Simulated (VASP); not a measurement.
# Ti8SiO16 (a cell with a defect) in VASP: relaxation of the atoms with PBE+D3(BJ)

Aim: the relaxation of the atoms of Ti8SiO16 (a cell with a defect) with PBE+D3(BJ).

Everything below comes from runs of VASP 6.6.1. Logs are shortened: lines on timing, memory, paths and dates and some standing lists are left out, and cuts for length are marked.

## (1) The cell of the first run

The cell holds a defect, 25 atoms: a = 6.494 Å, b = 6.494 Å, c = 5.915 Å, α = 90.00°, β = 90.00°, γ = 90.00°.

## (2) Relaxation of the atoms, PBE+D3(BJ)

INCAR reads:

```
SYSTEM = Ti8SiO16
PREC = Accurate
ENCUT = 520
EDIFF = 1E-6
ISMEAR = -1
SIGMA = 0.05
LREAL = Auto
LASPH = .TRUE.
NELM = 80
ALGO = Normal
ISIF = 2
LWAVE = .FALSE.
LCHARG = .FALSE.
GGA = PE
IVDW = 12
IBRION = 2
NSW = 45
EDIFFG = -0.08
KPAR = 2
```

KPOINTS reads:

```
regular mesh
0
G
  2 2 2
  0 0 0
```

POSCAR reads:

```
Ti8SiO16
1.0
   -4.5922000000     -4.5922000000      0.0000000000
    4.5922000000     -4.5922000000      0.0000000000
    0.0000000000      0.0000000000      5.9148000000
Ti O Si
8 16 1
Direct
    0.5000000000      0.5000000000      0.0000000000
    0.0000000000      0.5000000000      0.2500000000
    0.5000000000      0.5000000000      0.5000000000
    0.0000000000      0.5000000000      0.7500000000
    0.0000000000      0.0000000000      0.0000000000
    0.5000000000      0.0000000000      0.2500000000
    0.0000000000      0.0000000000      0.5000000000
    0.5000000000      0.0000000000      0.7500000000
    0.1950400000      0.5000000000      0.0000000000
    0.0000000000      0.1950400000      0.2500000000
    0.8049600000      0.5000000000      0.0000000000
    0.0000000000      0.8049600000      0.2500000000
    0.1950400000      0.5000000000      0.5000000000
    0.0000000000      0.1950400000      0.7500000000
    0.8049600000      0.5000000000      0.5000000000
    0.0000000000      0.8049600000      0.7500000000
    0.6950400000      0.0000000000      0.0000000000
    0.5000000000      0.6950400000      0.2500000000
    0.3049600000      0.0000000000      0.0000000000
    0.5000000000      0.3049600000      0.2500000000
    0.6950400000      0.0000000000      0.5000000000
    0.5000000000      0.6950400000      0.7500000000
    0.3049600000      0.0000000000      0.5000000000
    0.5000000000      0.3049600000      0.7500000000
    0.2457101000      0.2549970000      0.8686002000
```

Potentials or basis: VASP PAW PBE potentials, release 64 (Ti_sv, O, Si).

On the command line:

```
> cat potpaw_PBE.64/Ti_sv/POTCAR potpaw_PBE.64/O/POTCAR potpaw_PBE.64/Si/POTCAR > POTCAR
> mpirun -np 2 vasp_std > vasp.out
```

OUTCAR:

```text
SYSTEM = Ti8SiO16
   PREC = Accurate
   ENCUT = 520
   EDIFF = 1E-6
   ISMEAR = -1
   LREAL = Auto
   LASPH = .TRUE.
   NELM = 80
   ISIF = 2
   GGA = PE
   IVDW = 12
   IBRION = 2
   NSW = 45
   EDIFFG = -0.08
 IVDW          = 12

 ion  position               nearest neighbor table
   1  0.500  0.500  0.000-  18 1.95  20 1.95  22 1.95  24 1.95   9 1.98  11 1.98  25 2.42
   2  0.000  0.500  0.250-   9 1.95  11 1.95  13 1.95  15 1.95  10 1.98  12 1.98
   3  0.500  0.500  0.500-  18 1.95  20 1.95  22 1.95  24 1.95  13 1.98  15 1.98
   4  0.000  0.500  0.750-   9 1.95  11 1.95  13 1.95  15 1.95  14 1.98  16 1.98  25 2.36
   5  0.000  0.000  0.000-  10 1.95  12 1.95  14 1.95  16 1.95  17 1.98  19 1.98  25 2.43
   6  0.500  0.000  0.250-  17 1.95  19 1.95  21 1.95  23 1.95  18 1.98  20 1.98
   7  0.000  0.000  0.500-  10 1.95  12 1.95  14 1.95  16 1.95  21 1.98  23 1.98
   8  0.500  0.000  0.750-  17 1.95  19 1.95  21 1.95  23 1.95  22 1.98  24 1.98  25 2.44
   9  0.195  0.500  0.000-  25 1.80   4 1.95   2 1.95   1 1.98
  10  0.000  0.195  0.250-   5 1.95   7 1.95   2 1.98
  11  0.805  0.500  0.000-   2 1.95   4 1.95   1 1.98
  12  0.000  0.805  0.250-   5 1.95   7 1.95   2 1.98
  13  0.195  0.500  0.500-   2 1.95   4 1.95   3 1.98
  14  0.000  0.195  0.750-  25 1.79   7 1.95   5 1.95   4 1.98
  15  0.805  0.500  0.500-   2 1.95   4 1.95   3 1.98
  16  0.000  0.805  0.750-   5 1.95   7 1.95   4 1.98
  17  0.695  0.000  0.000-   6 1.95   8 1.95   5 1.98
  18  0.500  0.695  0.250-   1 1.95   3 1.95   6 1.98
  19  0.305  0.000  0.000-  25 1.87   8 1.95   6 1.95   5 1.98
  20  0.500  0.305  0.250-   1 1.95   3 1.95   6 1.98
  21  0.695  0.000  0.500-   6 1.95   8 1.95   7 1.98
  22  0.500  0.695  0.750-   1 1.95   3 1.95   8 1.98
  23  0.305  0.000  0.500-   6 1.95   8 1.95   7 1.98
  24  0.500  0.305  0.750-  25 1.82   3 1.95   1 1.95   8 1.98
  25  0.246  0.255  0.869-  14 1.79   9 1.80  24 1.82  19 1.87   4 2.36   1 2.42   5 2.43   8 2.44

  LATTYP: Found a simple tetragonal cell.
 ALAT       =     6.4943515211
 C/A-ratio  =     0.9107606788

  Lattice vectors:

 A1 = (  -4.5922000000,  -4.5922000000,   0.0000000000)
 A2 = (   4.5922000000,  -4.5922000000,   0.0000000000)
 A3 = (   0.0000000000,   0.0000000000,   5.9148000000)

Analysis of symmetry for initial positions (statically):
=====================================================================
 Subroutine PRICEL returns:
 Original cell was already a primitive cell.

 Routine SETGRP: Setting up the symmetry group for a
 simple tetragonal supercell.

 Subroutine GETGRP returns: Found  1 space group operations
 (whereof  1 operations were pure point group operations)
 out of a pool of 16 trial point group operations.

The static configuration has the point symmetry C_1 .

Analysis of symmetry for dynamics (positions and initial velocities):
=====================================================================
 Subroutine PRICEL returns:
 Original cell was already a primitive cell.

 Routine SETGRP: Setting up the symmetry group for a
 simple tetragonal supercell.

 Subroutine GETGRP returns: Found  1 space group operations
 (whereof  1 operations were pure point group operations)
 out of a pool of 16 trial point group operations.

The dynamic configuration has the point symmetry C_1 .

 Subroutine INISYM returns: Found  1 space group operations
 (whereof  1 operations are pure point group operations),
 and found     1 'primitive' translations

----------------------------------------------------------------------------------------

                                     Primitive cell

  volume of cell :     249.4662

  direct lattice vectors                    reciprocal lattice vectors
    -4.592200000 -4.592200000  0.000000000    -0.108880275 -0.108880275  0.000000000
     4.592200000 -4.592200000  0.000000000     0.108880275 -0.108880275  0.000000000
     0.000000000  0.000000000  5.914800000     0.000000000  0.000000000  0.169067424

  length of vectors
     6.494351521  6.494351521  5.914800000     0.153979962  0.153979962  0.169067424

  position of ions in fractional coordinates (direct lattice)
     0.500000000  0.500000000  0.000000000
     0.000000000  0.500000000  0.250000000
     0.500000000  0.500000000  0.500000000
     0.000000000  0.500000000  0.750000000
     0.000000000  0.000000000  0.000000000
     0.500000000  0.000000000  0.250000000
[... 17 lines left out ...]
     0.500000000  0.304960000  0.750000000
     0.245710100  0.254997000  0.868600200

  ion indices of the primitive-cell ions
   primitive index   ion index
                 1           1
                 2           2
                 3           3
                 4           4
                 5           5
                 6           6
[... 17 lines left out ...]
                24          24
                25          25

----------------------------------------------------------------------------------------

 KPOINTS: regular mesh

Automatic generation of k-mesh.
 Grid dimensions read from file:
 generate k-points for:    2    2    2

 Generating k-lattice:

  Cartesian coordinates                     Fractional coordinates (reciprocal lattice)
    -0.054440138 -0.054440138  0.000000000     0.500000000  0.000000000  0.000000000
     0.054440138 -0.054440138  0.000000000     0.000000000  0.500000000  0.000000000
     0.000000000  0.000000000  0.084533712     0.000000000  0.000000000  0.500000000

  Length of vectors
     0.076989981  0.076989981  0.084533712

  Shift w.r.t. Gamma in fractional coordinates (k-lattice)
     0.000000000  0.000000000  0.000000000

 Subroutine IBZKPT returns following result:
 ===========================================

 Found      8 irreducible k-points:

 Following reciprocal coordinates:
            Coordinates               Weight
  0.000000  0.000000  0.000000      1.000000
  0.500000  0.000000  0.000000      1.000000
  0.000000  0.500000  0.000000      1.000000
  0.500000  0.500000  0.000000      1.000000
  0.000000  0.000000  0.500000      1.000000
  0.500000  0.000000  0.500000      1.000000
  0.000000  0.500000  0.500000      1.000000
  0.500000  0.500000  0.500000      1.000000
   k-points           NKPTS =      8   k-points in BZ     NKDIM =      8   number of bands    NBANDS=    117
   number of dos      NEDOS =    301   number of ions     NIONS =     25
   total plane-waves  NPLWV = 110592
   dimension x,y,z NGX =    48 NGY =   48 NGZ =   48
   dimension x,y,z NGXF=    96 NGYF=   96 NGZF=   96
   ions per type =               8  16   1
   NGX,Y,Z   is equivalent  to a cutoff of  12.29, 12.29, 13.49 a.u.
   NGXF,Y,Z  is equivalent  to a cutoff of  24.57, 24.57, 26.98 a.u.
 SYSTEM =  Ti8SiO16
   PREC   = accura    normal or accurate (medium, high low for compatibility)
   ISTART =      0    job   : 0-new  1-cont  2-samecut
   ICHARG =      2    charge: 1-file 2-atom 10-const
   ISPIN  =      1    spin polarized calculation?
   LNONCOLLINEAR =      F non collinear calculations
   LSORBIT =      F    spin-orbit coupling
   LASPH  =      T    aspherical Exc in radial PAW
   ENCUT  =  520.0 eV  38.22 Ry    6.18 a.u.  12.08 12.08 11.00*2*pi/ulx,y,z
   NELM   =     80;   NELMIN=  2; NELMDL= -5     # of ELM steps
   EDIFF  = 0.1E-05   stopping-criterion for ELM
   LREAL  =      T    real-space projection
   EDIFFG = -.8E-01   stopping-criterion for IOM
   NSW    =     45    number of steps for IOM
   IBRION =      2    ionic relax: 0-MD 1-quasi-New 2-CG
   NFREE  =      1    steps in history (QN), initial steepest desc. (CG)
   ISIF   =      2    stress and relaxation
   ISYM   =      2    0-nonsym 1-usesym 2-fastsym
   POTIM  = 0.5000    time-step for ionic-motion
   TEBEG  =    0.0;   TEEND  =   0.0 temperature during run
   PSTRESS=    0.0 pullay stress
   NELECT =     196.0000    total number of electrons
   NUPDOWN=      -1.0000    fix difference up-down
   EMIN   =  10.00;   EMAX   =-10.00  energy-range for DOS
   EFERMI =   0.00;   METHOD = LEGACY
   ISMEAR =    -1;   SIGMA  =   0.05  broadening in eV -4-tet -1-fermi 0-gaus
   EFERMI_NEDOS =   21; number of points for ismear=-14 and -15
   IALGO  =     38    algorithm
   IMIX   =      4    mixing-type and parameters
     AMIX     =   0.40;   BMIX     =  1.00
     AMIX_MAG =   1.60;   BMIX_MAG =  1.00
  volume/ion in A,a.u.               =       9.98        67.34
  Fermi-wavevector in a.u.,A,eV,Ry     =   1.510624  2.854665 31.048278  2.281984
  Thomas-Fermi vector in A             =   2.620789
   LORBIT       =      0    0 simple, 1 ext, 2 COOP (PROOUT), +10 PAW based schemes
   GGA     = PE    functional components
   LHFCALC =     F    Hartree Fock is set to
   AEXX    =    0.0000 exact exchange contribution
   IVDW    =    12    specifies the selected vdW correction
   LEPSILON=     F    determine dielectric tensor
   LRPA    =     F    only Hartree local field effects (RPA)
 conjugate gradient relaxation of ions
 non-spin polarized calculation
  energy-cutoff  :      520.00
  volume of cell :      249.47
 maximum number of plane-waves:      6748
   NGX = 25   NGY = 25   NGZ = 21

--------------------------------------- Ionic step        1  -------------------------------------------

 number of electron     195.9999918 magnetization

 Free energy of the ion-electron system (eV)
  ---------------------------------------------------
  ext. energy  EPLUGINS =         0.00000000
  ---------------------------------------------------
  free energy    TOTEN  =      -213.68020591 eV

  energy without entropy =     -213.61257951  energy(sigma->0) =     -213.64639271

------------------------ aborting loop because EDIFF is reached ----------------------------------------

 Edisp (eV)   -6.76038

 E8    (eV) :    -2.6944

  FORCE on cell =-STRESS in cart. coord.  units (eV):
  Direction    XX          YY          ZZ          XY          YZ          ZX
  --------------------------------------------------------------------------------------
  -------------------------------------------------------------------------------------
  Total      22.79189    23.58493    17.04299     0.23298    -0.46196    -0.26565
  in kB     146.37918   151.47241   109.45728     1.49630    -2.96693    -1.70610
  external pressure =      135.77 kB  Pullay stress =        0.00 kB
[... 166 lines left out ...]
  FREE ENERGIE OF THE ION-ELECTRON SYSTEM (eV)
  ---------------------------------------------------
  free  energy   TOTEN  =      -223.8848844718 eV

  energy  without entropy=     -223.7626138442  energy(sigma->0) =     -223.82374916

[... ionic steps 4 to 29 ...]

--------------------------------------- Ionic step       30  -------------------------------------------

 number of electron     195.9999956 magnetization

------------------------ aborting loop because EDIFF is reached ----------------------------------------

 Edisp (eV)   -6.76427

 E8    (eV) :    -2.6965
[... 115 lines left out ...]
  energy  without entropy=     -225.3084632598  energy(sigma->0) =     -225.37503890

--------------------------------------- Ionic step       32  -------------------------------------------

 number of electron     195.9999960 magnetization

 Free energy of the ion-electron system (eV)
  ---------------------------------------------------
  ext. energy  EPLUGINS =         0.00000000
  ---------------------------------------------------
  free energy    TOTEN  =      -218.67888496 eV

  energy without entropy =     -218.54546755  energy(sigma->0) =     -218.61217626

 E-fermi :   8.3892     XC(G=0): -11.6448

 val. band max:        8.3782676485   @ k =   0.5000   0.0000   0.5000
 cond. band min:       8.3946172204   @ k =   0.5000   0.0000   0.5000
 fundamental gap:      0.0163495719
 Fermi energy:         8.3892383649

 k-point     1 :       0.0000    0.0000    0.0000
  band No.  band energies     occupation
      1     -50.2875      2.00000
      2     -50.2816      2.00000
      3     -50.2755      2.00000
      4     -50.2705      2.00000
      5     -50.1366      2.00000
      6     -50.1336      2.00000
[... 893 lines left out ...]
    109       9.5528      0.00000
    110       9.5615      0.00000
 [bands above 110 left out]

------------------------ aborting loop because EDIFF is reached ----------------------------------------

 Edisp (eV)   -6.76412

 E8    (eV) :    -2.6964

  FORCE on cell =-STRESS in cart. coord.  units (eV):
  Direction    XX          YY          ZZ          XY          YZ          ZX
  --------------------------------------------------------------------------------------
  -------------------------------------------------------------------------------------
  Total      23.13171    23.48608    19.68786    -0.20879    -0.02033    -0.00020
  in kB     148.56163   150.83757   126.44378    -1.34092    -0.13060    -0.00131
  external pressure =      141.95 kB  Pullay stress =        0.00 kB
[... 40 lines left out ...]
  FREE ENERGIE OF THE ION-ELECTRON SYSTEM (eV)
  ---------------------------------------------------
  free  energy   TOTEN  =      -225.4430076952 eV

  energy  without entropy=     -225.3095902890  energy(sigma->0) =     -225.37629899

 reached required accuracy - stopping structural energy minimisation
```

It took 89 min on 2 MPI ranks of Intel Xeon Platinum 8488C (Sapphire Rapids), shared host; peak memory 0.44 GiB.

Results:

| Property | Result |
| --- | --- |
| Free energy | -225.4430 eV |
| Energy gained by relaxing | 200.1 meV/atom |
| Ionic steps | 32 |
| Pressure after relaxing | 14.2 GPa |
| Largest force after relaxing | 0.061 eV/Å |
| Band gap on the k mesh | zero (bands 98 and 99 overlap by 0.43 eV) |
| Dispersion energy per atom | -0.271 eV |

Forces on the atoms (eV/Å):
```
Ti  -0.006 -0.015  0.012
Ti   0.013 -0.008 -0.013
Ti  -0.015 -0.014  0.006
Ti   0.009  0.002 -0.006
Ti   0.002  0.015  0.011
Ti  -0.006  0.004 -0.010
Ti   0.021  0.013  0.002
Ti  -0.011  0.005 -0.005
O   -0.004 -0.003 -0.002
O    0.006  0.015  0.005
O    0.005  0.018 -0.007
O   -0.026 -0.040 -0.005
O    0.005 -0.011  0.002
O   -0.013  0.000 -0.003
O   -0.053  0.026  0.016
O   -0.006  0.004  0.006
O   -0.010 -0.015 -0.009
O    0.025  0.038 -0.005
O    0.013 -0.008 -0.006
O   -0.006 -0.011  0.004
O    0.049 -0.026  0.023
O    0.006 -0.007  0.008
O   -0.008  0.010 -0.004
O    0.013 -0.004 -0.003
Si  -0.003  0.012 -0.019
```

The path:
| step | energy change (eV) | largest force (eV/Å) | pressure (GPa) |
| --- | --- | --- | --- |
| 1 | 0.0000 | 6.0644 | 13.58 |
| 2 | -2.8811 | 3.8974 | 17.26 |
| 3 | -3.4443 | 2.3109 | 14.44 |
| 4 | -4.5549 | 1.9568 | 17.94 |
| 5 | -4.6317 | 1.2634 | 16.85 |
| 6 | -4.7859 | 1.4445 | 15.59 |
| 7 | -4.8640 | 0.5703 | 15.90 |
| 8 | -4.9189 | 0.6563 | 15.69 |
| 9 | -4.9205 | 0.8725 | 15.66 |
| 10 | -4.9406 | 0.5325 | 15.79 |
| 11 | -4.9433 | 0.2143 | 15.75 |
| 12 | -4.9503 | 0.1128 | 15.85 |
| 13 | -4.9511 | 0.1516 | 15.90 |
| 14 | -4.9554 | 0.1055 | 15.76 |
| 15 | -4.9570 | 0.2040 | 15.62 |
| 16 | -4.9602 | 0.1414 | 15.54 |
| 17 | -4.9633 | 0.2501 | 15.39 |
| 18 | -4.9668 | 0.1487 | 15.37 |
| 19 | -4.9722 | 0.2313 | 15.30 |
| 20 | -4.9755 | 0.1870 | 15.24 |
| 21 | -4.9823 | 0.1024 | 15.05 |
| 22 | -4.9826 | 0.2290 | 14.66 |
| 23 | -4.9848 | 0.1419 | 14.87 |
| 24 | -4.9878 | 0.1005 | 14.74 |
| 25 | -4.9897 | 0.1509 | 14.54 |
| 26 | -4.9936 | 0.0805 | 14.48 |
| 27 | -4.9956 | 0.2256 | 14.40 |
| 28 | -4.9988 | 0.0884 | 14.34 |
| 29 | -4.9989 | 0.1436 | 14.33 |
| 30 | -5.0007 | 0.0885 | 14.26 |
| 31 | -5.0010 | 0.0948 | 14.23 |
| 32 | -5.0024 | 0.0613 | 14.19 |

Final structure:
```yaml
crystal:
  lattice:
    - [-4.59220, -4.59220, 0.00000]
    - [4.59220, -4.59220, 0.00000]
    - [0.00000, 0.00000, 5.91480]
  atoms:
    - { symbol: Ti, position: [0.52493, 0.53501, 0.01974] }
    - { symbol: Ti, position: [0.00480, 0.48366, 0.26249] }
    - { symbol: Ti, position: [0.48366, 0.49697, 0.48770] }
    - { symbol: Ti, position: [0.96360, 0.52504, 0.72975] }
    - { symbol: Ti, position: [0.97456, 0.96555, 0.01976] }
    - { symbol: Ti, position: [0.49471, 0.01672, 0.26252] }
    - { symbol: Ti, position: [0.01608, 0.00332, 0.48780] }
    - { symbol: Ti, position: [0.53638, 0.97540, 0.72956] }
    - { symbol: O, position: [0.20391, 0.47697, 0.98793] }
    - { symbol: O, position: [0.00859, 0.19099, 0.23208] }
    - { symbol: O, position: [0.80453, 0.50306, 0.00494] }
    - { symbol: O, position: [0.01308, 0.78475, 0.26190] }
    - { symbol: O, position: [0.19071, 0.49087, 0.51961] }
    - { symbol: O, position: [0.02119, 0.20404, 0.76106] }
    - { symbol: O, position: [0.78451, 0.48997, 0.48506] }
    - { symbol: O, position: [0.99682, 0.80399, 0.74584] }
    - { symbol: O, position: [0.69499, 0.99749, 0.00504] }
    - { symbol: O, position: [0.48655, 0.71565, 0.26199] }
    - { symbol: O, position: [0.29575, 0.02319, 0.98797] }
    - { symbol: O, position: [0.49116, 0.30944, 0.23200] }
    - { symbol: O, position: [0.71521, 0.01054, 0.48464] }
    - { symbol: O, position: [0.50255, 0.69644, 0.74577] }
    - { symbol: O, position: [0.30896, 0.00955, 0.51988] }
    - { symbol: O, position: [0.47855, 0.29629, 0.76101] }
    - { symbol: Si, position: [0.24993, 0.25010, 0.87255] }
```

Caveat: the k points lie up to 0.53 Å⁻¹ apart; semilocal functionals often make such compounds metallic where correlation or magnetic order opens a gap, which also shifts bond lengths; the relaxation stopped at a loose force limit of 0.08 eV/Å, so its end isn't a converged minimum.
